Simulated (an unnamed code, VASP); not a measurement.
**TiC3: VASP beside the unnamed code**

```
Ti C
1.0
     3.70876    0.00000    0.00000
     0.00000    3.70876    0.00000
     0.00000    0.00000    3.70876
Ti C
1 3
Direct
  0.00000 0.00000 0.00000
  0.50000 0.00000 0.00000
  0.00000 0.50000 0.00000
  0.00000 0.00000 0.50000
```

Alike in both runs: task relaxation of cell and atoms; functional PBE; k mesh 6 × 6 × 6; occupations gaussian, width 0.1 eV; no spin polarisation.

|  | VASP | unnamed code |
| --- | --- | --- |
| version | VASP 6.6.1 | unnamed code |
| potentials or method | VASP PAW PBE potentials, release 64 (Ti_sv, C), cutoff 600 eV | scalar-relativistic, plane waves, PAW |
| valence electrons in the cell | 24 | 24 |

```csv
,VASP,unnamed code,unnamed code less VASP
"gap on the k mesh at the Fermi level, each at its own relaxed structure (eV)",none,none,-
relaxed volume (Å³/atom),16.71,16.71,+0.003
relaxed length of the cell vector where the two differ most in proportion (Å),4.058,4.058,+0.0002
```

A gap of «none» marks a metal or a gap that the smearing closes.

Noted on VASP's run: the volume moved by over 15 %.

Time and hardware:

- unnamed code: 12 s of wall time on 1 thread of an Intel Xeon at 2.7 GHz, started by `dft run input.yaml --threads 1 --pin off --max-ram 2560MiB --backend cpu --events-out ev --progress --plain --runs-dir out`.

Each time is that of a single run on a shared host, so it is rough. The unnamed code's time covers its whole relaxation, of 7 steps. The unnamed code was a development build.
